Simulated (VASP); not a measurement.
Here is a VASP 6.6.1 calculation.

File INCAR:

```
SYSTEM = Ho2O
ALGO = Normal ; EDIFF = 1E-6
ENCUT = 600 ; GGA = PE
GGA_COMPAT = .False. ; ISIF = 2
ISMEAR = 0 ; LASPH = .True.
LCHARG = .False. ; LMAXMIX = 6
LREAL = .False. ; LWAVE = .False.
NBANDS = 33 ; NELM = 200
PREC = Accurate ; SIGMA = 0.2
```

The input KPOINTS:

```
k-points
0
Gamma
  4 4 2
  0 0 0
```

The input POSCAR:

```
Ho2O
1.0
    6.0080931570      0.0000000000      0.0000000000
    0.0000000000      6.0080931570      0.0000000000
    0.0000000000      0.0000000000      8.3280281618
Ho O
4 2
Direct
    0.5000000000      0.5000000000      0.0000000000
    0.0000000000      0.5000000000      0.5000000000
    0.5000000000      0.0000000000      0.5000000000
    0.5000000000      0.5000000000      0.5000000000
    0.5000000000      0.5000000000      0.7523326797
    0.5000000000      0.5000000000      0.2476673203
```

Potentials or basis: VASP PAW PBE potentials, release 64 (Ho_3, O), 4f in core.

Command:

```bash
$ cat potpaw_PBE.64/Ho_3/POTCAR potpaw_PBE.64/O/POTCAR > POTCAR
$ mpirun -np 1 vasp_std > vasp.out
```

**Question.** Estimate the pressure.

**Answer.** 0.4 GPa.

**Question.** Estimate the largest force.

**Answer.** 0.005 eV/Å.

**Question.** Predict the band gap on the k mesh.

**Answer.** Zero (bands 24 and 25 overlap by 0.59 eV).

Forces on the atoms (eV/Å):
```
Ho   0.000  0.000  0.000
Ho   0.000  0.000  0.000
Ho   0.000  0.000  0.000
Ho   0.000  0.000  0.000
O    0.000  0.000 -0.005
O    0.000  0.000  0.005
```

Caveat: the k points lie up to 0.38 Å⁻¹ apart, too coarse for converged energies and pressures of a metal; spin-orbit coupling is left out, which moves the levels of the heavy elements; the 4f electrons are frozen in the core, so they carry no moment and show no levels; the run has no spin polarisation. Spin polarisation is off, so any magnetic state and its effect on volume and gap are missing.

The PBE single point behind this (6 atoms in its input) needed 4.6 min of wall time on one MPI rank of Intel Xeon Platinum 8259CL (Skylake/Cascade Lake). The host was shared, so the time is rough.
